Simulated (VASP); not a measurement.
# RaCl2 (Fm-3m) in VASP: further runs, part 2 of 2

VASP 6.6.1. The steps go on from the part before.

**3. Single point, PBEsol**

This run uses another cell than the first one, of 45.03 Å³/atom.

INCAR

```
PREC = Accurate
ENCUT = 520
EDIFF = 1E-6
ISMEAR = 0
SIGMA = 0.1
LREAL = F
LASPH = T
NELM = 60
ALGO = Normal
ISIF = 2
LWAVE = F
LCHARG = F
GGA = PS
NBANDS = 19
```

KPOINTS

```
Automatic mesh
0
Gamma
  4 4 4
```

POSCAR

```
RaCl2
1.0
    0.0000000000      4.0725660016      4.0725660016
    4.0725660016      0.0000000000      4.0725660016
    4.0725660016      4.0725660016      0.0000000000
Ra Cl
1 2
Direct
    0.0000000000      0.0000000000      0.0000000000
    0.2500000000      0.2500000000      0.2500000000
    0.7500000000      0.7500000000      0.7500000000
```

Potentials or basis: VASP PAW PBE potentials, release 64 (Ra_sv, Cl).

Command:

```console
$ cat potpaw_PBE.64/Ra_sv/POTCAR potpaw_PBE.64/Cl/POTCAR > POTCAR
$ mpirun -np 1 vasp_std > vasp.out
```

OUTCAR:

```text
PREC = Accurate
   ENCUT = 520
   EDIFF = 1E-6
   ISMEAR = 0
   LREAL = F
   LASPH = T
   NELM = 60
   ISIF = 2
   GGA = PS

 ion  position               nearest neighbor table
   1  0.000  0.000  0.000-
   2  0.250  0.250  0.250-
   3  0.750  0.750  0.750-

  LATTYP: Found a face centered cubic cell.
 ALAT       =     8.1451320032

  Lattice vectors:

 A1 = (   0.0000000000,   4.0725660016,   4.0725660016)
 A2 = (   4.0725660016,   0.0000000000,   4.0725660016)
 A3 = (   4.0725660016,   4.0725660016,   0.0000000000)

Analysis of symmetry for initial positions (statically):
=====================================================================
 Subroutine PRICEL returns:
 Original cell was already a primitive cell.

 Routine SETGRP: Setting up the symmetry group for a
 face centered cubic supercell.

 Subroutine GETGRP returns: Found 48 space group operations
 (whereof 48 operations were pure point group operations)
 out of a pool of 48 trial point group operations.

The static configuration has the point symmetry O_h .

Analysis of symmetry for dynamics (positions and initial velocities):
=====================================================================
 Subroutine PRICEL returns:
 Original cell was already a primitive cell.

 Routine SETGRP: Setting up the symmetry group for a
 face centered cubic supercell.

 Subroutine GETGRP returns: Found 48 space group operations
 (whereof 48 operations were pure point group operations)
 out of a pool of 48 trial point group operations.

The dynamic configuration has the point symmetry O_h .

 Subroutine INISYM returns: Found 48 space group operations
 (whereof 48 operations are pure point group operations),
 and found     1 'primitive' translations

----------------------------------------------------------------------------------------

                                     Primitive cell

  volume of cell :     135.0935

  direct lattice vectors                    reciprocal lattice vectors
     0.000000000  4.072566002  4.072566002    -0.122772719  0.122772719  0.122772719
     4.072566002  0.000000000  4.072566002     0.122772719 -0.122772719  0.122772719
     4.072566002  4.072566002  0.000000000     0.122772719  0.122772719 -0.122772719

  length of vectors
     5.759478073  5.759478073  5.759478073     0.212648587  0.212648587  0.212648587

  position of ions in fractional coordinates (direct lattice)
     0.000000000  0.000000000  0.000000000
     0.250000000  0.250000000  0.250000000
     0.750000000  0.750000000  0.750000000

  ion indices of the primitive-cell ions
   primitive index   ion index
                 1           1
                 2           2
                 3           3

----------------------------------------------------------------------------------------

 KPOINTS: Automatic mesh

Automatic generation of k-mesh.
 Grid dimensions read from file:
 generate k-points for:    4    4    4

 Generating k-lattice:

  Cartesian coordinates                     Fractional coordinates (reciprocal lattice)
    -0.030693180  0.030693180  0.030693180     0.250000000  0.000000000  0.000000000
     0.030693180 -0.030693180  0.030693180     0.000000000  0.250000000  0.000000000
     0.030693180  0.030693180 -0.030693180     0.000000000  0.000000000  0.250000000

  Length of vectors
     0.053162147  0.053162147  0.053162147

  Shift w.r.t. Gamma in fractional coordinates (k-lattice)
     0.000000000  0.000000000  0.000000000

 Subroutine IBZKPT returns following result:
 ===========================================

 Found      8 irreducible k-points:

 Following reciprocal coordinates:
            Coordinates               Weight
  0.000000  0.000000  0.000000      1.000000
  0.250000  0.000000  0.000000      8.000000
  0.500000  0.000000  0.000000      4.000000
  0.250000  0.250000  0.000000      6.000000
  0.500000  0.250000  0.000000     24.000000
 -0.250000  0.250000  0.000000     12.000000
  0.500000  0.500000  0.000000      3.000000
 -0.250000  0.500000  0.250000      6.000000
   k-points           NKPTS =      8   k-points in BZ     NKDIM =      8   number of bands    NBANDS=     19
   number of dos      NEDOS =    301   number of ions     NIONS =      3
   total plane-waves  NPLWV = 110592
   dimension x,y,z NGX =    48 NGY =   48 NGZ =   48
   dimension x,y,z NGXF=    96 NGYF=   96 NGZF=   96
   ions per type =               1   2
   NGX,Y,Z   is equivalent  to a cutoff of  13.86, 13.86, 13.86 a.u.
   NGXF,Y,Z  is equivalent  to a cutoff of  27.71, 27.71, 27.71 a.u.
 SYSTEM =  unknown system
   PREC   = accura    normal or accurate (medium, high low for compatibility)
   ISTART =      0    job   : 0-new  1-cont  2-samecut
   ICHARG =      2    charge: 1-file 2-atom 10-const
   ISPIN  =      1    spin polarized calculation?
   LNONCOLLINEAR =      F non collinear calculations
   LSORBIT =      F    spin-orbit coupling
   LASPH  =      T    aspherical Exc in radial PAW
   ENCUT  =  520.0 eV  38.22 Ry    6.18 a.u.  10.71 10.71 10.71*2*pi/ulx,y,z
   NELM   =     60;   NELMIN=  2; NELMDL= -5     # of ELM steps
   EDIFF  = 0.1E-05   stopping-criterion for ELM
   LREAL  =      F    real-space projection
   EDIFFG = 0.1E-04   stopping-criterion for IOM
   NSW    =      0    number of steps for IOM
   IBRION =     -1    ionic relax: 0-MD 1-quasi-New 2-CG
   NFREE  =      0    steps in history (QN), initial steepest desc. (CG)
   ISIF   =      2    stress and relaxation
   ISYM   =      2    0-nonsym 1-usesym 2-fastsym
   POTIM  = 0.5000    time-step for ionic-motion
   TEBEG  =    0.0;   TEEND  =   0.0 temperature during run
   PSTRESS=    0.0 pullay stress
   NELECT =      24.0000    total number of electrons
   NUPDOWN=      -1.0000    fix difference up-down
   EMIN   =  10.00;   EMAX   =-10.00  energy-range for DOS
   EFERMI =   0.00;   METHOD = LEGACY
   ISMEAR =     0;   SIGMA  =   0.10  broadening in eV -4-tet -1-fermi 0-gaus
   EFERMI_NEDOS =   21; number of points for ismear=-14 and -15
   IALGO  =     38    algorithm
   IMIX   =      4    mixing-type and parameters
     AMIX     =   0.40;   BMIX     =  1.00
     AMIX_MAG =   1.60;   BMIX_MAG =  1.00
  volume/ion in A,a.u.               =      45.03       303.89
  Fermi-wavevector in a.u.,A,eV,Ry     =   0.920309  1.739132 11.523714  0.846969
  Thomas-Fermi vector in A             =   2.045600
   LORBIT       =      0    0 simple, 1 ext, 2 COOP (PROOUT), +10 PAW based schemes
   GGA     = PS    functional components
   LHFCALC =     F    Hartree Fock is set to
   AEXX    =    0.0000 exact exchange contribution
   IVDW    =     0    specifies the selected vdW correction
   LEPSILON=     F    determine dielectric tensor
   LRPA    =     F    only Hartree local field effects (RPA)
 non-spin polarized calculation
 Gauss-broadening in eV      SIGMA  =   0.10
  energy-cutoff  :      520.00
  volume of cell :      135.09
 maximum number of plane-waves:      3695
 NGX is ok and might be reduce to    48
   NGX = 21   NGY = 21   NGZ = 21

 number of electron      23.9999996 magnetization

 Free energy of the ion-electron system (eV)
  ---------------------------------------------------
  ext. energy  EPLUGINS =         0.00000000
  ---------------------------------------------------
  free energy    TOTEN  =       -12.52405533 eV

  energy without entropy =      -12.52405533  energy(sigma->0) =      -12.52405533

 E-fermi :  -0.9045     XC(G=0):  -7.0733

 val. band max:       -1.4077525525   @ k =   0.5000   0.5000   0.0000
 cond. band min:       2.8408426415   @ k =   0.0000   0.0000   0.0000
 fundamental gap:      4.2485951941
 Fermi energy:        -0.9044775079

 k-point     1 :       0.0000    0.0000    0.0000
  band No.  band energies     occupation
      1     -29.1159      2.00000
      2     -13.6197      2.00000
      3     -13.3810      2.00000
      4     -10.7012      2.00000
      5     -10.7012      2.00000
      6     -10.7012      2.00000
[... 11 lines left out ...]
     18       6.7870      0.00000
     19       7.5442      0.00000
[... 133 lines left out ...]
 k-point     8 :      -0.2500    0.5000    0.2500
  band No.  band energies     occupation
      1     -29.1142      2.00000
      2     -13.5589      2.00000
      3     -13.5589      2.00000
      4     -10.7411      2.00000
      5     -10.6314      2.00000
      6     -10.6314      2.00000
[... 11 lines left out ...]
     18       6.2204      0.00000
     19       7.9769      0.00000

------------------------ aborting loop because EDIFF is reached ----------------------------------------

  FORCE on cell =-STRESS in cart. coord.  units (eV):
  Direction    XX          YY          ZZ          XY          YZ          ZX
  --------------------------------------------------------------------------------------
  -------------------------------------------------------------------------------------
  Total       -3.8363127     -3.8363127     -3.8363127      0.0000000     -0.0000000      0.0000000
  in kB      -45.4977782    -45.4977782    -45.4977782      0.0000000     -0.0000000      0.0000000
  external PRESSURE =     -45.4977782 kB  Pullay stress =       0.0000000 kB

 VOLUME and BASIS-vectors are now :
 -----------------------------------------------------------------------------
  energy-cutoff  :      520.00
  volume of cell :      135.09
      direct lattice vectors                 reciprocal lattice vectors
     0.000000000  4.072566002  4.072566002    -0.122772719  0.122772719  0.122772719
     4.072566002  0.000000000  4.072566002     0.122772719 -0.122772719  0.122772719
     4.072566002  4.072566002  0.000000000     0.122772719  0.122772719 -0.122772719

 POSITION                                       TOTAL-FORCE (eV/Angst)
 -----------------------------------------------------------------------------------
      0.00000      0.00000      0.00000        -0.000000      0.000000     -0.000000
      2.03628      2.03628      2.03628         0.000000      0.000000      0.000000
      6.10885      6.10885      6.10885        -0.000000     -0.000000     -0.000000
 -----------------------------------------------------------------------------------
    total drift:                               -0.000000     -0.000000      0.000000

  FREE ENERGIE OF THE ION-ELECTRON SYSTEM (eV)
  ---------------------------------------------------
  free  energy   TOTEN  =       -12.5240553267 eV

  energy  without entropy=      -12.5240553267  energy(sigma->0) =      -12.52405533
```

OSZICAR:

```text
N       E                     dE             d eps       ncg     rms          rms(c)
DAV:   1     0.182592828081E+03    0.18259E+03   -0.94518E+03   304   0.105E+03
DAV:   2     0.658012998079E+01   -0.17601E+03   -0.16974E+03   457   0.208E+02
DAV:   3    -0.126207258840E+02   -0.19201E+02   -0.19153E+02   376   0.776E+01
DAV:   4    -0.130279151113E+02   -0.40719E+00   -0.40685E+00   506   0.136E+01
DAV:   5    -0.130337804039E+02   -0.58653E-02   -0.58650E-02   442   0.106E+00    0.564E+00
DAV:   6    -0.125178122002E+02    0.51597E+00   -0.10570E+00   353   0.416E+00    0.376E+00
DAV:   7    -0.124930380036E+02    0.24774E-01   -0.24535E-01   401   0.215E+00    0.310E+00
DAV:   8    -0.125131693650E+02   -0.20131E-01   -0.22465E-02   407   0.893E-01    0.119E+00
DAV:   9    -0.125205663936E+02   -0.73970E-02   -0.32777E-03   330   0.335E-01    0.319E-01
DAV:  10    -0.125235468387E+02   -0.29804E-02   -0.18462E-03   325   0.207E-01    0.691E-02
DAV:  11    -0.125239757937E+02   -0.42896E-03   -0.27065E-04   353   0.728E-02    0.898E-02
DAV:  12    -0.125240525431E+02   -0.76749E-04   -0.77622E-05   333   0.406E-02    0.204E-02
DAV:  13    -0.125240548433E+02   -0.23002E-05   -0.30925E-06   356   0.841E-03    0.653E-03
DAV:  14    -0.125240553267E+02   -0.48349E-06   -0.47319E-07   269   0.388E-03
   1 F= -.12524055E+02 E0= -.12524055E+02  d E =-.270388E-13
```

Wall time 22 s (1 thread of Intel Xeon Platinum 8488C (Sapphire Rapids), shared host); peak memory 0.32 GiB.

What came out:

```
Free energy            : -12.5241 eV
Pressure               : -4.5 GPa
Band gap on the k mesh : 4.25 eV (least direct gap 4.33 eV)
```

Caveat: the cell stands under tension; the PAW data sets were made with another functional, which shifts forces and pressure a little; spin-orbit coupling is left out, which moves the levels of the heavy elements. A k mesh can miss the band edges.
